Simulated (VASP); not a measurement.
Wanted: the native input for a VASP 6.6.1 run.

* Task: relaxation of shape and atoms at fixed volume
* Functional: PBE
* Potentials or basis: VASP PAW PBE potentials, release 64 (Hf_pv, C)
* Cutoff: 600 eV
* k mesh: 12 × 12 × 4
* Occupations: gaussian, width 0.1 eV
* Spin: no spin polarisation
* Dipole correction: no
* Further INCAR settings: ALGO = Normal; EDIFF = 1e-07; IBRION = 2; EDIFFG = -0.01; NSW = 50; ISIF = 4

The structure of Hf4C lies in POSCAR:

```
Hf4C
1.0
    3.1827252357      0.0000000000      0.0000000000
   -1.5913626178      2.7563209074      0.0000000000
    0.0000000000      0.0000000000     10.1430504623
Hf C
4 1
Direct
    0.6666666667      0.3333333333      0.8742502978
    0.3333333333      0.6666666667      0.1257497022
    0.6666666667      0.3333333333      0.3817296950
    0.3333333333      0.6666666667      0.6182703050
    0.0000000000      0.0000000000      0.0000000000
```

The input as run:

INCAR

```
PREC = Accurate
ENCUT = 600
EDIFF = 1E-7
ISMEAR = 0
SIGMA = 0.1
LREAL = False
LASPH = True
NELM = 100
ALGO = Normal
ISIF = 4
LWAVE = False
LCHARG = False
GGA = PE
IBRION = 2
NSW = 50
EDIFFG = -0.01
```

KPOINTS

```
Automatic mesh
0
Gamma
  12 12 4
```

Potentials or basis: VASP PAW PBE potentials, release 64 (Hf_pv, C).

Run with:

```sh
$ cat potpaw_PBE.64/Hf_pv/POTCAR potpaw_PBE.64/C/POTCAR > POTCAR
$ mpirun -np 1 vasp_std > vasp.out
```

It gave:

```yaml
Energy_gained_by_relaxing: 0.7 meV/atom
Ionic_steps: 4
Pressure_after_relaxing: 8.1 GPa
Largest_force_after_relaxing: 0.007 eV/Å
Band_gap_on_the_k_mesh: zero (bands 22 and 23 overlap by 1.72 eV)
```

Caveat: spin-orbit coupling is left out, which moves the levels of the heavy elements.

Run time: 4.6 min on 1 thread of Intel(R) Xeon(R) 6975P-C (Granite Rapids), on a shared host, peak memory 0.36 GiB.
